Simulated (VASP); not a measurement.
# LiH (Fm-3m) in VASP: single point with PBE

Aim: the single point of LiH with PBE.

Program: VASP 6.6.1. These are calculated values, not measurements. Logs are shortened: lines on timing, memory, paths and dates and some standing lists are left out, and cuts for length are marked.

### Step 1. The cell of the first run

It takes space group Fm-3m (No. 225, cubic). Conventional cell: a = 4.017 Å, b = 4.017 Å, c = 4.017 Å, α = 90.00°, β = 90.00°, γ = 90.00°. Li (site symmetry m-3m) has 6 H at 2.01 Å within 2.7 Å. H (site symmetry m-3m) has 6 Li at 2.01 Å within 2.7 Å.

### Step 2. Single point, PBE

Contents of INCAR:

```
SYSTEM = LiH
PREC     = Accurate       ! precision mode
ENCUT    = 750            ! plane-wave cutoff, eV
EDIFF    = 1E-6           ! SCF threshold, eV
ISMEAR   = 0              ! smearing method
SIGMA    = 0.1            ! smearing width, eV
LREAL    = .False.        ! projectors in reciprocal space
LASPH    = .True.         ! aspherical terms in the spheres
NELM     = 120            ! most SCF steps
ALGO     = Normal         ! electronic algorithm
ISIF     = 2              ! what is computed and relaxed
LWAVE    = .False.        ! write WAVECAR
LCHARG   = .False.        ! write CHGCAR
GGA      = PE             ! functional
NBANDS   = 9              ! bands
GGA_COMPAT= .False.
```

Contents of KPOINTS:

```
regular mesh
0
Gamma
  8 8 8
  0 0 0
```

Contents of POSCAR:

```
LiH
1.0
    0.0000000000      2.0086193900      2.0086193900
    2.0086193900      0.0000000000      2.0086193900
    2.0086193900      2.0086193900      0.0000000000
Li H
1 1
Direct
    0.0000000000      0.0000000000      0.0000000000
    0.5000000000      0.5000000000      0.5000000000
```

Potentials or basis: VASP PAW PBE potentials, release 64 (Li_sv, H).

Started as:

```console
$ cat potpaw_PBE.64/Li_sv/POTCAR potpaw_PBE.64/H/POTCAR > POTCAR
$ mpirun -np 1 vasp_std > vasp.out
```

OUTCAR:

```text
SYSTEM = LiH
   PREC = Accurate
   ENCUT = 750
   EDIFF = 1E-6
   ISMEAR = 0
   LREAL = .False.
   LASPH = .True.
   NELM = 120
   ISIF = 2
   GGA = PE

 ion  position               nearest neighbor table
   1  0.000  0.000  0.000-
   2  0.500  0.500  0.500-

  LATTYP: Found a face centered cubic cell.
 ALAT       =     4.0172387800

  Lattice vectors:

 A1 = (   0.0000000000,   2.0086193900,   2.0086193900)
 A2 = (   2.0086193900,   0.0000000000,   2.0086193900)
 A3 = (   2.0086193900,   2.0086193900,   0.0000000000)

Analysis of symmetry for initial positions (statically):
=====================================================================
 Subroutine PRICEL returns:
 Original cell was already a primitive cell.

 Routine SETGRP: Setting up the symmetry group for a
 face centered cubic supercell.

 Subroutine GETGRP returns: Found 48 space group operations
 (whereof 48 operations were pure point group operations)
 out of a pool of 48 trial point group operations.

The static configuration has the point symmetry O_h .

Analysis of symmetry for dynamics (positions and initial velocities):
=====================================================================
 Subroutine PRICEL returns:
 Original cell was already a primitive cell.

 Routine SETGRP: Setting up the symmetry group for a
 face centered cubic supercell.

 Subroutine GETGRP returns: Found 48 space group operations
 (whereof 48 operations were pure point group operations)
 out of a pool of 48 trial point group operations.

The dynamic configuration has the point symmetry O_h .

 Subroutine INISYM returns: Found 48 space group operations
 (whereof 48 operations are pure point group operations),
 and found     1 'primitive' translations

----------------------------------------------------------------------------------------

                                     Primitive cell

  volume of cell :      16.2078

  direct lattice vectors                    reciprocal lattice vectors
     0.000000000  2.008619390  2.008619390    -0.248927200  0.248927200  0.248927200
     2.008619390  0.000000000  2.008619390     0.248927200 -0.248927200  0.248927200
     2.008619390  2.008619390  0.000000000     0.248927200  0.248927200 -0.248927200

  length of vectors
     2.840616783  2.840616783  2.840616783     0.431154557  0.431154557  0.431154557

  position of ions in fractional coordinates (direct lattice)
     0.000000000  0.000000000  0.000000000
     0.500000000  0.500000000  0.500000000

  ion indices of the primitive-cell ions
   primitive index   ion index
                 1           1
                 2           2

----------------------------------------------------------------------------------------

 KPOINTS: regular mesh

Automatic generation of k-mesh.
 Grid dimensions read from file:
 generate k-points for:    8    8    8

 Generating k-lattice:

  Cartesian coordinates                     Fractional coordinates (reciprocal lattice)
    -0.031115900  0.031115900  0.031115900     0.125000000  0.000000000  0.000000000
     0.031115900 -0.031115900  0.031115900     0.000000000  0.125000000  0.000000000
     0.031115900  0.031115900 -0.031115900     0.000000000  0.000000000  0.125000000

  Length of vectors
     0.053894320  0.053894320  0.053894320

  Shift w.r.t. Gamma in fractional coordinates (k-lattice)
     0.000000000  0.000000000  0.000000000

 Subroutine IBZKPT returns following result:
 ===========================================

 Found     29 irreducible k-points:

 Following reciprocal coordinates:
            Coordinates               Weight
  0.000000  0.000000  0.000000      1.000000
  0.125000  0.000000  0.000000      8.000000
  0.250000  0.000000  0.000000      8.000000
  0.375000  0.000000  0.000000      8.000000
  0.500000  0.000000  0.000000      4.000000
  0.125000  0.125000  0.000000      6.000000
[... 16 lines left out ...]
  0.500000  0.250000  0.125000     48.000000
 -0.375000  0.250000  0.125000     24.000000
 [... further k-points ...]
   k-points           NKPTS =     29   k-points in BZ     NKDIM =     29   number of bands    NBANDS=      9
   number of dos      NEDOS =    301   number of ions     NIONS =      2
   total plane-waves  NPLWV =  21952
   dimension x,y,z NGX =    28 NGY =   28 NGZ =   28
   dimension x,y,z NGXF=    56 NGYF=   56 NGZF=   56
   ions per type =               1   1
   NGX,Y,Z   is equivalent  to a cutoff of  16.39, 16.39, 16.39 a.u.
   NGXF,Y,Z  is equivalent  to a cutoff of  32.77, 32.77, 32.77 a.u.
 SYSTEM =  LiH
   PREC   = accura    normal or accurate (medium, high low for compatibility)
   ISTART =      0    job   : 0-new  1-cont  2-samecut
   ICHARG =      2    charge: 1-file 2-atom 10-const
   ISPIN  =      1    spin polarized calculation?
   LNONCOLLINEAR =      F non collinear calculations
   LSORBIT =      F    spin-orbit coupling
   LASPH  =      T    aspherical Exc in radial PAW
   ENCUT  =  750.0 eV  55.12 Ry    7.42 a.u.   6.34  6.34  6.34*2*pi/ulx,y,z
   NELM   =    120;   NELMIN=  2; NELMDL= -5     # of ELM steps
   EDIFF  = 0.1E-05   stopping-criterion for ELM
   LREAL  =      F    real-space projection
   EDIFFG = 0.1E-04   stopping-criterion for IOM
   NSW    =      0    number of steps for IOM
   IBRION =     -1    ionic relax: 0-MD 1-quasi-New 2-CG
   NFREE  =      0    steps in history (QN), initial steepest desc. (CG)
   ISIF   =      2    stress and relaxation
   ISYM   =      2    0-nonsym 1-usesym 2-fastsym
   POTIM  = 0.5000    time-step for ionic-motion
   TEBEG  =    0.0;   TEEND  =   0.0 temperature during run
   PSTRESS=    0.0 pullay stress
   NELECT =       4.0000    total number of electrons
   NUPDOWN=      -1.0000    fix difference up-down
   EMIN   =  10.00;   EMAX   =-10.00  energy-range for DOS
   EFERMI =   0.00;   METHOD = LEGACY
   ISMEAR =     0;   SIGMA  =   0.10  broadening in eV -4-tet -1-fermi 0-gaus
   EFERMI_NEDOS =   21; number of points for ismear=-14 and -15
   IALGO  =     38    algorithm
   IMIX   =      4    mixing-type and parameters
     AMIX     =   0.40;   BMIX     =  1.00
     AMIX_MAG =   1.60;   BMIX_MAG =  1.00
  volume/ion in A,a.u.               =       8.10        54.69
  Fermi-wavevector in a.u.,A,eV,Ry     =   1.026882  1.940525 14.347160  1.054486
  Thomas-Fermi vector in A             =   2.160798
   LORBIT       =      0    0 simple, 1 ext, 2 COOP (PROOUT), +10 PAW based schemes
   GGA     = PE    functional components
   LHFCALC =     F    Hartree Fock is set to
   AEXX    =    0.0000 exact exchange contribution
   IVDW    =     0    specifies the selected vdW correction
   LEPSILON=     F    determine dielectric tensor
   LRPA    =     F    only Hartree local field effects (RPA)
 non-spin polarized calculation
 Gauss-broadening in eV      SIGMA  =   0.10
  energy-cutoff  :      750.00
  volume of cell :       16.21
 maximum number of plane-waves:       775
 NGX is ok and might be reduce to    28

 number of electron       4.0000000 magnetization

 Free energy of the ion-electron system (eV)
  ---------------------------------------------------
  ext. energy  EPLUGINS =         0.00000000
  ---------------------------------------------------
  free energy    TOTEN  =        -6.12667196 eV

  energy without entropy =       -6.12667196  energy(sigma->0) =       -6.12667196

 E-fermi :   0.4786     XC(G=0):  -8.4918

 val. band max:        0.0574822874   @ k =   0.5000   0.5000   0.0000
 cond. band min:       3.0434201483   @ k =   0.5000   0.5000   0.0000
 fundamental gap:      2.9859378609
 Fermi energy:         0.4786279346

 k-point     1 :       0.0000    0.0000    0.0000
  band No.  band energies     occupation
      1     -44.2294      2.00000
      2      -5.3579      2.00000
      3      16.0538      0.00000
      4      17.8836      0.00000
      5      17.8836      0.00000
      6      17.8836      0.00000
      7      22.5871      0.00000
      8      22.5871      0.00000
      9      22.5871      0.00000

 k-point     2 :       0.1250    0.0000    0.0000
  band No.  band energies     occupation
      1     -44.2228      2.00000
      2      -5.0826      2.00000
      3      13.8622      0.00000
      4      16.5484      0.00000
      5      17.3354      0.00000
      6      17.3354      0.00000
      7      22.1279      0.00000
      8      23.7661      0.00000
      9      23.7661      0.00000

 k-point     3 :       0.2500    0.0000    0.0000
  band No.  band energies     occupation
      1     -44.2068      2.00000
      2      -4.2939      2.00000
      3       9.7419      0.00000
      4      15.0582      0.00000
      5      16.6434      0.00000
      6      16.6434      0.00000
      7      22.1383      0.00000
      8      22.1383      0.00000
      9      23.5625      0.00000

 k-point     4 :       0.3750    0.0000    0.0000
  band No.  band energies     occupation
      1     -44.1909      2.00000
      2      -3.1960      2.00000
      3       6.3759      0.00000
      4      14.0284      0.00000
      5      16.4300      0.00000
      6      16.4300      0.00000
      7      19.9602      0.00000
      8      19.9602      0.00000
      9      25.7532      0.00000

 k-point     5 :       0.5000    0.0000    0.0000
  band No.  band energies     occupation
      1     -44.1843      2.00000
      2      -2.5505      2.00000
      3       4.9521      0.00000
      4      13.6643      0.00000
      5      16.5016      0.00000
      6      16.5016      0.00000
      7      19.0708      0.00000
      8      19.0708      0.00000
      9      27.2318      0.00000

 k-point     6 :       0.1250    0.1250    0.0000
  band No.  band energies     occupation
      1     -44.2206      2.00000
      2      -4.9848      2.00000
      3      14.2577      0.00000
      4      15.6639      0.00000
      5      15.6639      0.00000
      6      18.7266      0.00000
      7      19.2008      0.00000
      8      24.6374      0.00000
      9      25.7438      0.00000
[... 169 lines left out ...]
 k-point    21 :       0.5000    0.5000    0.0000
  band No.  band energies     occupation
      1     -44.1706      2.00000
      2       0.0575      2.00000
      3       3.0434      0.00000
      4      10.8420      0.00000
      5      10.8420      0.00000
      6      13.9979      0.00000
      7      17.2156      0.00000
      8      34.6961      0.00000
      9      34.6961      0.00000

 k-point    22 :       0.3750    0.2500    0.1250
  band No.  band energies     occupation
      1     -44.1952      2.00000
      2      -3.5238      2.00000
      3       9.5894      0.00000
      4      10.3557      0.00000
      5      14.2313      0.00000
      6      17.6406      0.00000
      7      20.1279      0.00000
      8      23.7795      0.00000
      9      27.5790      0.00000

 k-point    23 :       0.5000    0.2500    0.1250
  band No.  band energies     occupation
      1     -44.1825      2.00000
      2      -2.3565      2.00000
      3       6.5945      0.00000
      4       9.1729      0.00000
      5      13.5546      0.00000
      6      16.8212      0.00000
      7      22.3030      0.00000
      8      24.3269      0.00000
      9      27.0492      0.00000

 k-point    24 :      -0.3750    0.2500    0.1250
  band No.  band energies     occupation
      1     -44.1773      2.00000
      2      -1.6424      2.00000
      3       5.1305      0.00000
      4       8.8815      0.00000
      5      13.3025      0.00000
      6      16.4199      0.00000
      7      23.0316      0.00000
      8      26.0848      0.00000
      9      27.2953      0.00000

 [... further k-points ...]

------------------------ aborting loop because EDIFF is reached ----------------------------------------

  FORCE on cell =-STRESS in cart. coord.  units (eV):
  Direction    XX          YY          ZZ          XY          YZ          ZX
  --------------------------------------------------------------------------------------
  -------------------------------------------------------------------------------------
  Total       -0.0469396     -0.0469396     -0.0469396     -0.0000000      0.0000000     -0.0000000
  in kB       -4.6400957     -4.6400957     -4.6400957     -0.0000000      0.0000000     -0.0000000
  external PRESSURE =      -4.6400957 kB  Pullay stress =       0.0000000 kB

 VOLUME and BASIS-vectors are now :
 -----------------------------------------------------------------------------
  energy-cutoff  :      750.00
  volume of cell :       16.21
      direct lattice vectors                 reciprocal lattice vectors
     0.000000000  2.008619390  2.008619390    -0.248927200  0.248927200  0.248927200
     2.008619390  0.000000000  2.008619390     0.248927200 -0.248927200  0.248927200
     2.008619390  2.008619390  0.000000000     0.248927200  0.248927200 -0.248927200

 POSITION                                       TOTAL-FORCE (eV/Angst)
 -----------------------------------------------------------------------------------
      0.00000      0.00000      0.00000        -0.000000      0.000000      0.000000
      2.00862      2.00862      2.00862         0.000000      0.000000     -0.000000
 -----------------------------------------------------------------------------------
    total drift:                                0.000000      0.000000      0.000000

  FREE ENERGIE OF THE ION-ELECTRON SYSTEM (eV)
  ---------------------------------------------------
  free  energy   TOTEN  =        -6.1266719646 eV

  energy  without entropy=       -6.1266719646  energy(sigma->0) =       -6.12667196
```

Wall time 6.5 s (1 thread of Intel Xeon (Emerald Rapids), shared host); peak memory 0.14 GiB.

Results:

- Free energy: -6.1267 eV
- Pressure: -0.5 GPa
- Band gap on the k mesh: 2.99 eV

A k mesh can miss the band edges.
